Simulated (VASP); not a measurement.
ZrH4: single point with PBE

The system is ZrH4.

```
Zr H
1.0
     3.01015    0.00000    0.00000
     0.00000    3.01015    0.00000
     0.00000    0.00000    3.55751
Zr H
1 4
Direct
  0.00000 0.00000 0.00000
  0.00000 0.50000 0.50000
  0.50000 0.00000 0.50000
  0.50000 0.50000 0.80218
  0.50000 0.50000 0.19782
```

The cell was generated, and may not be a known phase.

```
Program                : VASP 6.6.1
Task                   : single point
Functional             : PBE
Potentials or basis    : VASP PAW PBE potentials, release 64 (Zr_sv, H)
Cutoff                 : 500 eV
k mesh                 : 4 × 4 × 3
Occupations            : gaussian, width 0.15 eV
Spin                   : no spin polarisation
Dipole correction      : no
Further INCAR settings : ALGO = Normal; EDIFF = 1e-06; NBANDS = 16
```

```yaml
Pressure: -0.4 GPa
Largest_force: 0.007 eV/Å
Band_gap_on_the_k_mesh: zero (bands 8 and 9 overlap by 1.91 eV)
```

Forces in eV/Å, atoms in the order of the input:
```
Zr   0.000  0.000  0.000
H    0.000  0.000  0.000
H    0.000  0.000  0.000
H    0.000  0.000 -0.007
H    0.000  0.000  0.007
```

Stress tensor (GPa, compression positive):
```
-0.34  0.00  0.00
 0.00 -0.34  0.00
 0.00  0.00 -0.42
```

Levels at points of the mesh, in eV from the Fermi level:
```tsv
k point	band 4	band 5	band 6	band 7	band 8	band 9	band 10	band 11	band 12	band 13
(0.00, 0.00, 0.00)	-27.18	-11.83	-5.12	-3.64	-0.52	2.97	2.97	3.88	3.99	6.03
(0.50, 0.00, 0.00)	-27.09	-8.53	-6.56	-2.97	-1.65	-0.75	0.61	3.45	5.73	6.76
(0.50, 0.50, 0.00)	-27.24	-9.34	-3.56	-3.56	-0.85	-0.06	-0.06	1.15	5.39	5.81
```

It took 11 s on 1 thread of Intel Xeon 8481C, on a shared host, peak memory 0.14 GiB.

Caveat: the k points lie up to 0.59 Å⁻¹ apart, too coarse for converged energies and pressures of a metal.
